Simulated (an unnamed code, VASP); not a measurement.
**In2SbAs in VASP and in the unnamed code**

```
As Sb In
1.0
     4.55786    0.00000    0.00000
    -2.27893    3.94723    0.00000
     0.00000    0.00000    7.50436
As Sb In
1 1 2
Direct
  0.66667 0.33333 0.00088
  0.33333 0.66667 0.49751
  0.66667 0.33333 0.64038
  0.33333 0.66667 0.11123
```

Alike in both runs: task single point; functional r2SCAN; k mesh 6 × 6 × 4; occupations fermi-dirac, width 0.02 eV; no spin polarisation.

|  | VASP | unnamed code |
| --- | --- | --- |
| version | VASP 6.6.1 | unnamed code |
| potentials or method | VASP PAW PBE potentials, release 64 (As, Sb, In_d) | plane waves, PAW |
| plane-wave cutoff (eV) | 550 | 500 |
| valence electrons in the cell | 36 | 56 |

```csv
,VASP,unnamed code,unnamed code less VASP
pressure (GPa),-2.5,-2.5,0.00
"traceless stress, the component that is largest in VASP (GPa)",-0.05,-0.05,0.000
rms of the force components (eV/Å),0.030,0.030,-0.0004
```

VASP's potentials were made for PBE, not for r2SCAN. Atom by atom the forces differ by 0.001 eV/Å (rms over components). VASP's potentials hold 36 valence electrons a cell and the unnamed code's 56, so a difference there can come from the potentials and not from the codes.

Neither program's run includes spin-orbit coupling.

Cost of the runs:

|  | VASP | unnamed code |
| --- | --- | --- |
| wall time | not given | 11 s |
| run on | 1 core | 2 threads |
| processor | Intel Xeon 8259CL | Intel Xeon Platinum 8259CL (Skylake/Cascade Lake) |
| launch command | `mpirun -np 1 vasp_std > vasp.out` | `dft run input.yaml --threads 2 --pin off --max-ram 2764MiB --backend cpu --events-out ev --progress --plain --runs-dir out` |

Each run was timed once on a shared host, so it is rough. A run may also have computed things that aren't shown. The unnamed code was a development build.
